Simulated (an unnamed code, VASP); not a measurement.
## Ta2N in VASP and in the unnamed code

```
Ta N
1.0
     5.37631    0.00000    0.00000
    -2.68816    4.65602    0.00000
     0.00000    0.00000    4.61933
Ta N
6 3
Direct
  0.65498 0.65498 0.75260
  0.00000 0.34502 0.75260
  0.34502 0.00000 0.75260
  0.34502 0.34502 0.24740
  0.00000 0.65498 0.24740
  0.65498 0.00000 0.24740
  0.66667 0.33333 0.50000
  0.33333 0.66667 0.50000
  0.00000 0.00000 0.00000
```

Alike in both runs: task single point; functional LDA; k mesh 9 × 9 × 8; occupations gaussian, width 0.15 eV; no spin polarisation.

```csv
,VASP,unnamed code
version,VASP 6.6.1,unnamed code
potentials or method,"VASP PAW LDA potentials, release 64 (Ta_pv, N), cutoff 520 eV","scalar-relativistic, plane waves, PAW"
valence electrons in the cell,81,93
```

VASP gave:

* gap on the k mesh at the Fermi level (eV): none
* pressure (GPa): 3.7
* traceless stress, the component that is largest in VASP (GPa): 16.40
* rms of the force components (eV/Å): 0.784

Q: Estimate the unnamed code's values.

A: gap on the k mesh at the Fermi level (eV): none; pressure (GPa): 2.1; traceless stress, the component that is largest in VASP (GPa): 16.43; rms of the force components (eV/Å): 0.778.

LDA's correlation is that of Perdew and Zunger in VASP and of Perdew and Wang (1992) in the unnamed code. Atom by atom the forces differ by 0.011 eV/Å (rms over components). A gap of «none» marks a metal or a gap that the smearing closes. VASP's potentials hold 81 valence electrons a cell and the unnamed code's 93, so a difference there can come from the potentials and not from the codes.

Spin-orbit coupling is off throughout.

Time and hardware:

- unnamed code: 8.2 s of wall time on 4 threads of an AMD EPYC 7R43 (Zen 3), started by `dft run input.yaml --threads 4 --pin off --max-ram 8192MiB --backend cpu --events-out ev --progress --plain --runs-dir out`.

Each run was timed once on a shared host, so it is rough. A run may also have computed things that aren't shown. The unnamed code was a development build.
